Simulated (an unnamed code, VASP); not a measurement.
Two plane-wave programs on BaO

```
Ba O
1.0
     0.00000    2.76950    2.76950
     2.76950    0.00000    2.76950
     2.76950    2.76950    0.00000
Ba O
1 1
Direct
  0.00000 0.00000 0.00000
  0.50000 0.50000 0.50000
```

Alike in both runs: task relaxation of cell and atoms; functional PBE; k mesh 8 × 8 × 8; occupations gaussian, width 0.02 eV; no spin polarisation.

|  | VASP | unnamed code |
| --- | --- | --- |
| version | VASP 6.6.1 | unnamed code |
| potentials or method | VASP PAW PBE potentials, release 64 (Ba_sv, O) | scalar-relativistic, plane waves, PAW |
| plane-wave cutoff (eV) | 600 | 420 |
| valence electrons in the cell | 16 | 16 |

VASP gave:

* gap on the k mesh at the Fermi level, each at its own relaxed structure (eV): 2.10
* relaxed volume (Å³/atom): 22.11
* relaxed length of the cell vector where the two differ most in proportion (Å): 3.969

Q: Which values does the unnamed code return?

A: gap on the k mesh at the Fermi level, each at its own relaxed structure (eV): 2.10; relaxed volume (Å³/atom): 21.65; relaxed length of the cell vector where the two differ most in proportion (Å): 3.941.

Spin-orbit coupling is off throughout.

Run times:

|  | VASP | unnamed code |
| --- | --- | --- |
| wall time | not given | 3.4 s |
| run on | 1 core | 4 threads |
| processor | Intel Xeon 8259CL | Intel Xeon Platinum 8259CL (Skylake/Cascade Lake) |
| launch command | `mpirun -np 1 vasp_std > vasp.out` | `dft run input.yaml --threads 4 --pin off --max-ram 10240MiB --backend cpu --events-out ev --progress --plain --runs-dir out` |

Each time is that of a single run on a host shared with other jobs, which can slow it. The unnamed code's time covers its whole relaxation, of 7 steps. The unnamed code was a development build. These times show the scale of the cost.
